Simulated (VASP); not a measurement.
Here is a VASP 6.6.1 calculation.

The input INCAR:

```
PREC = Accurate
ENCUT = 500
EDIFF = 1E-6
ISMEAR = -1
SIGMA = 0.05
LREAL = F
LASPH = T
NELM = 200
ALGO = Normal
ISIF = 2
LWAVE = F
LCHARG = F
LMAXMIX = 4
LDAU = T
LDAUTYPE = 2
LDAUL = 2 -1
LDAUU = 2 0
LDAUJ = 0 0
LDAUPRINT = 1
GGA = PS
NBANDS = 16
GGA_COMPAT = F
```

File KPOINTS:

```
Automatic mesh
0
Gamma
  9 9 9
```

The input POSCAR:

```
SiRu
1.0
    2.9161240700      0.0000000000      0.0000000000
    0.0000000000      2.9161240700      0.0000000000
    0.0000000000      0.0000000000      2.9161240700
Ru Si
1 1
Direct
    0.0000000000      0.0000000000      0.0000000000
    0.5000000000      0.5000000000      0.5000000000
```

Potentials or basis: VASP PAW PBE potentials, release 64 (Ru_pv, Si).

Launch:

```sh
$ cat potpaw_PBE.64/Ru_pv/POTCAR potpaw_PBE.64/Si/POTCAR > POTCAR
$ mpirun -np 1 vasp_std > vasp.out
```

Q: Predict the pressure.

A: -3.6 GPa.

Q: Predict the band gap on the k mesh.

A: Zero (band 9 reaches 13.58 eV, above the bottom of band 10 at 13.17 eV).

Eigenvalues of the final occupation matrices:
```csv
site,spin,trace,eigenvalues
site 1 d,1,3.18,0.53 0.53 0.70 0.70 0.70
site 1 d,2,3.18,0.53 0.53 0.70 0.70 0.70
```

Caveat: the PAW data sets were made with another functional, which shifts forces and pressure a little; U without spin polarisation on a metal has little footing; the U is typed as a test and isn't derived for this compound.

Timing: the PBEsol+U single point behind this (2 atoms in its input) took 8.1 s of wall time on one MPI rank of Intel Xeon Platinum 8375C (Ice Lake). The host was shared with other jobs, which can slow a run.
